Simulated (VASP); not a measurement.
# AlNi2 in VASP: further runs, part 2 of 2

VASP 6.6.1.

## (3) Single point, PBE, collinear spin, ferromagnetic start

Input file INCAR:

```
SYSTEM = AlNi2
PREC = Accurate ; ENCUT = 600
EDIFF = 1E-6 ; ISMEAR = 0
SIGMA = 0.1 ; LREAL = .False.
LASPH = .True. ; NELM = 200
ALGO = Normal ; ISIF = 2
LWAVE = .False. ; LCHARG = .False.
ISPIN = 2 ; MAGMOM = 0 2 2
LORBIT = 11 ; LMAXMIX = 4
GGA = PE ; NBANDS = 22
GGA_COMPAT = .False.
```

Input file KPOINTS:

```
Automatic mesh
0
Gamma
  6 6 6
  0 0 0
```

Input file POSCAR:

```
AlNi2
1.0
    1.3354826661      0.7710412768      5.8044990711
   -1.3354826661      0.7710412768      5.8044990711
    0.0000000000     -1.5420825535      5.8044990711
Al Ni
1 2
Direct
    0.9999099757      0.9999099757      0.9999099757
    0.4421514365      0.4421514365      0.4421514365
    0.2240080450      0.2240080450      0.2240080450
```

Potentials or basis: VASP PAW PBE potentials, release 64 (Al, Ni).

Launch:

```bash
> cat potpaw_PBE.64/Al/POTCAR potpaw_PBE.64/Ni/POTCAR > POTCAR
> mpirun -np 1 vasp_std > vasp.out
```

OUTCAR:

```text
SYSTEM = AlNi2
   PREC = Accurate
   ENCUT = 600
   EDIFF = 1E-6
   ISMEAR = 0
   LREAL = .False.
   LASPH = .True.
   NELM = 200
   ISIF = 2
   ISPIN = 2
   LORBIT = 11
   GGA = PE

 ion  position               nearest neighbor table
   1  1.000  1.000  1.000-   2 2.44   2 2.44   2 2.44   3 2.45   3 2.45   3 2.45
   2  0.442  0.442  0.442-   1 2.44   1 2.44   1 2.44   3 2.53   3 2.53   3 2.53
   3  0.224  0.224  0.224-   1 2.45   1 2.45   1 2.45   2 2.53   2 2.53   2 2.53

  LATTYP: Found a trigonal (rhomboedric) cell.
 ALAT       =     6.0058494877
 COS(alpha) =     0.9011088065
[... 1426 lines left out ...]
  energy-cutoff  :      600.00
  volume of cell :       35.86
      direct lattice vectors                 reciprocal lattice vectors
     1.335482666  0.771041277  5.804499071     0.374396473  0.216157904  0.057426718
    -1.335482666  0.771041277  5.804499071    -0.374396473  0.216157904  0.057426718
     0.000000000 -1.542082554  5.804499071     0.000000000 -0.432315809  0.057426718

 POSITION                                       TOTAL-FORCE (eV/Angst)
 -----------------------------------------------------------------------------------
      0.00000      0.00000     17.41193         0.000000     -0.000000     -0.001017
      0.00000      0.00000      7.69940         0.000000      0.000000      0.030303
      0.00000      0.00000      3.90076         0.000000     -0.000000     -0.029287
 -----------------------------------------------------------------------------------
    total drift:                               -0.000000      0.000000      0.000284

  FREE ENERGIE OF THE ION-ELECTRON SYSTEM (eV)
  ---------------------------------------------------
  free  energy   TOTEN  =       -15.5129684934 eV

  energy  without entropy=      -15.5012107810  energy(sigma->0) =      -15.50708964

 total charge

# of ion       s       p       d       tot
------------------------------------------
    1        0.419   0.429   0.000   0.849
    2        0.461   0.456   8.382   9.298
    3        0.461   0.456   8.377   9.294
--------------------------------------------------
tot          1.341   1.341  16.758  19.440

 magnetization (x)

# of ion       s       p       d       tot
------------------------------------------
    1        0.000  -0.000   0.000   0.000
    2        0.000  -0.000  -0.000  -0.000
    3       -0.000  -0.000  -0.000  -0.000
--------------------------------------------------
tot          0.000  -0.000  -0.000  -0.000
```

OSZICAR:

```text
N       E                     dE             d eps       ncg     rms          rms(c)
DAV:   1     0.123361803012E+03    0.12336E+03   -0.10658E+04  2840   0.141E+03
DAV:   2    -0.110813546453E+02   -0.13444E+03   -0.12554E+03  2840   0.260E+02
DAV:   3    -0.181029420158E+02   -0.70216E+01   -0.68443E+01  3380   0.704E+01
DAV:   4    -0.182274308665E+02   -0.12449E+00   -0.12438E+00  3332   0.835E+00
DAV:   5    -0.182320464355E+02   -0.46156E-02   -0.46153E-02  3554   0.164E+00    0.181E+01
DAV:   6    -0.223391857672E+02   -0.41071E+01   -0.36449E+01  3666   0.111E+02    0.268E+01
DAV:   7    -0.154302070491E+02    0.69090E+01   -0.17182E+01  3622   0.602E+01    0.440E+00
DAV:   8    -0.154999596981E+02   -0.69753E-01   -0.55207E-01  4144   0.850E+00    0.176E+00
DAV:   9    -0.155261969441E+02   -0.26237E-01   -0.13853E-01  4246   0.622E+00    0.158E+00
DAV:  10    -0.155206835689E+02    0.55134E-02   -0.22927E-01  3840   0.839E+00    0.117E+00
DAV:  11    -0.155131273462E+02    0.75562E-02   -0.44256E-02  3958   0.376E+00    0.216E-01
DAV:  12    -0.155129812542E+02    0.14609E-03   -0.18533E-03  3302   0.365E-01    0.118E-01
DAV:  13    -0.155129626732E+02    0.18581E-04   -0.12679E-04  4054   0.150E-01    0.352E-02
DAV:  14    -0.155129670021E+02   -0.43288E-05   -0.19297E-05  4002   0.558E-02    0.312E-02
DAV:  15    -0.155129682348E+02   -0.12328E-05   -0.64415E-06  3108   0.380E-02    0.112E-02
DAV:  16    -0.155129684934E+02   -0.25858E-06   -0.25098E-06  2380   0.215E-02
   1 F= -.15512968E+02 E0= -.15507090E+02  d E =-.117577E-01  mag=     0.0002
```

stdout:

```text
POSCAR found type information on POSCAR AlNi
 POSCAR found :  2 types and       3 ions
 scaLAPACK will be used
 LDA part: xc-table for (Slater+PW92), standard interpolation
 POSCAR, INCAR and KPOINTS ok, starting setup
 FFT: planning ... GRIDC
 FFT: planning ... GRID_SOFT
 FFT: planning ... GRID
 WAVECAR not read
 entering main loop
```

It took 5.3 min on 1 thread of AMD EPYC 7R13, shared host; peak memory 0.38 GiB.

What came out:

| Item | Value |
| --- | --- |
| Free energy | -15.5130 eV |
| Pressure | 0.1 GPa |
| Largest force | 0.030 eV/Å |
| Net moment | 0.00 μB per cell |
| Valence electrons inside the program's atomic spheres | Al 0.85; Ni 9.30, 9.29 |

Forces on the atoms (eV/Å):
```
Al   0.000  0.000 -0.001
Ni   0.000  0.000  0.030
Ni   0.000  0.000 -0.029
```

Stress tensor (GPa, compression positive):
```
-0.08  0.00  0.00
 0.00 -0.08  0.00
 0.00  0.00  0.54
```

Levels at points of the mesh, in eV from the Fermi level:
Spin up:
```csv
k point,band 9,band 10,band 11,band 12,band 13,band 14,band 15,band 16
"(0.00, 0.00, 0.00)",-1.69,-1.08,-1.08,-0.73,-0.73,7.80,10.62,14.15
"(0.50, 0.00, 0.00)",-0.85,-0.61,-0.32,-0.23,1.38,3.37,4.13,6.26
"(0.50, 0.50, 0.00)",-0.85,-0.32,-0.23,0.08,0.62,3.24,4.63,8.55
"(0.50, 0.50, 0.50)",-1.10,-1.10,-0.76,-0.69,-0.69,3.85,14.03,14.03
```
Spin down:
```csv
k point,band 8,band 9,band 10,band 11,band 12,band 13,band 14,band 15,band 16,band 17
"(0.00, 0.00, 0.00)",-1.69,-1.69,-1.08,-1.08,-0.73,-0.73,7.80,10.62,14.15,14.15
"(0.50, 0.00, 0.00)",-0.94,-0.85,-0.61,-0.32,-0.23,1.38,3.37,4.13,6.26,9.50
"(0.50, 0.50, 0.00)",-1.03,-0.85,-0.32,-0.23,0.08,0.62,3.24,4.63,8.55,8.90
"(0.50, 0.50, 0.50)",-1.70,-1.10,-1.10,-0.76,-0.69,-0.69,3.85,14.03,14.03,15.51
```

Caveat: the k points lie up to 0.46 Å⁻¹ apart.

## (4) Single point, PBE

Input file INCAR:

```
PREC = Accurate ; ENCUT = 600
EDIFF = 1E-6 ; ISMEAR = 0
SIGMA = 0.2 ; LREAL = False
LASPH = True ; NELM = 120
ALGO = Normal ; ISIF = 2
LWAVE = False ; LCHARG = True
GGA = PE ; LELF = True
LVHAR = True ; NBANDS = 32
GGA_COMPAT = False
```

Input file KPOINTS:

```
Automatic mesh
0
Gamma
  8 6 4
```

Input file POSCAR:

```
AlNi2
1.0
    2.6564342281     -0.0056528325     -0.2929808607
   -0.0141408911      4.6171627412     -0.2975631449
   -0.6740263883     -0.3830667314      5.9510948866
Al Ni
2 4
Direct
    0.4996809754      0.4999056929     -0.0003269108
   -0.0003159418     -0.0001050482     -0.0003273625
    0.8370940430      0.2793229126      0.6729495394
    0.3371229720      0.7793314891      0.6729474227
    1.1631941637      0.3874370338      0.3273764765
    0.6632237878      0.8874412530      0.3273808347
```

Launch:

```bash
> cat potpaw_PBE.64/Al/POTCAR potpaw_PBE.64/Ni/POTCAR > POTCAR
> mpirun -np 1 vasp_std > vasp.out
```

It took 6.8 min on 1 thread of AMD EPYC 7R13, shared host; peak memory 0.33 GiB.

It converged, with:

| Item | Value |
| --- | --- |
| Free energy | -31.0109 eV |
| Pressure | 0.2 GPa |
| Largest force | 0.017 eV/Å |
| Band gap on the k mesh | zero (bands 23 and 24 overlap by 1.36 eV) |

Forces on the atoms (eV/Å):
```
Al  -0.001 -0.001  0.001
Al  -0.001  0.000  0.001
Ni   0.003  0.002 -0.017
Ni   0.002  0.002 -0.017
Ni  -0.001 -0.001  0.016
Ni  -0.001 -0.001  0.016
```

Stress tensor (GPa, compression positive):
```
 0.18 -0.07 -0.03
-0.07  0.29 -0.01
-0.03 -0.01  0.08
```

Levels at points of the mesh, in eV from the Fermi level:
```csv
k point,band 21,band 22,band 23,band 24,band 25,band 26
"(0.00, 0.00, 0.00)",-0.75,-0.74,-0.61,-0.33,-0.25,1.40
"(0.50, 0.00, 0.00)",-0.07,-0.07,0.69,0.69,2.15,2.15
"(0.00, 0.50, 0.00)",-0.89,-0.89,-0.67,-0.67,0.20,0.20
"(0.50, 0.50, 0.00)",-0.33,-0.24,-0.24,0.06,0.61,1.39
"(0.00, 0.00, 0.50)",-0.70,-0.70,-0.33,-0.25,0.08,0.61
"(0.50, 0.00, 0.50)",-0.07,-0.07,0.68,0.68,2.14,2.14
"(0.00, 0.50, 0.50)",-0.90,-0.90,-0.64,-0.64,2.16,2.16
"(0.50, 0.50, 0.50)",-0.33,-0.24,-0.24,0.07,0.62,1.36
```
